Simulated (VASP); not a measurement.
Write the native input for VASP 6.6.1 that does the following.

| Quantity | Value |
| --- | --- |
| Task | single point |
| Functional | PBE |
| Potentials or basis | VASP PAW PBE potentials, release 64 (Ta_pv, F) |
| Cutoff | 600 eV |
| k mesh | 7 × 7 × 5 |
| Occupations | gaussian, width 0.2 eV |
| Spin | no spin polarisation |
| Dipole correction | no |
| Further INCAR settings | ALGO = Normal; EDIFF = 1e-06; NBANDS = 22 |

The structure of Ta2F lies in POSCAR:

```
Ta2F
1.0
    4.7072935621      0.0000000040      0.0000000000
   -2.3536467845      4.0766358058      0.0000000000
    0.0000000000      0.0000000000      2.7524100951
Ta F
2 1
Direct
    0.3333333333      0.6666666667      0.5000000000
    0.6666666667      0.3333333333      0.5000000000
    0.0000000000      0.0000000000      0.0000000000
```

The cell was generated, and may not be a known phase.

The input as run:

INCAR

```
PREC = Accurate
ENCUT = 600
EDIFF = 1E-6
ISMEAR = 0
SIGMA = 0.2
LREAL = False
LASPH = True
NELM = 120
ALGO = Normal
ISIF = 2
LWAVE = False
LCHARG = False
GGA = PE
NBANDS = 22
GGA_COMPAT = False
```

KPOINTS

```
Automatic mesh
0
Gamma
  7 7 5
```

Potentials or basis: VASP PAW PBE potentials, release 64 (Ta_pv, F).

Launch:

```bash
$ cat potpaw_PBE.64/Ta_pv/POTCAR potpaw_PBE.64/F/POTCAR > POTCAR
$ mpirun -np 1 vasp_std > vasp.out
```

Results of the run:

```yaml
Pressure: 0.2 GPa
Band_gap_on_the_k_mesh: zero (an odd number of electrons rules out a gap without spin polarisation)
```

Caveat: the k points lie up to 0.46 Å⁻¹ apart, too coarse for converged energies and pressures of a metal; spin-orbit coupling is left out, which moves the levels of the heavy elements.

Wall time 22 s on 1 thread of Intel Xeon 8481C (shared host), peak memory 0.2 GiB.
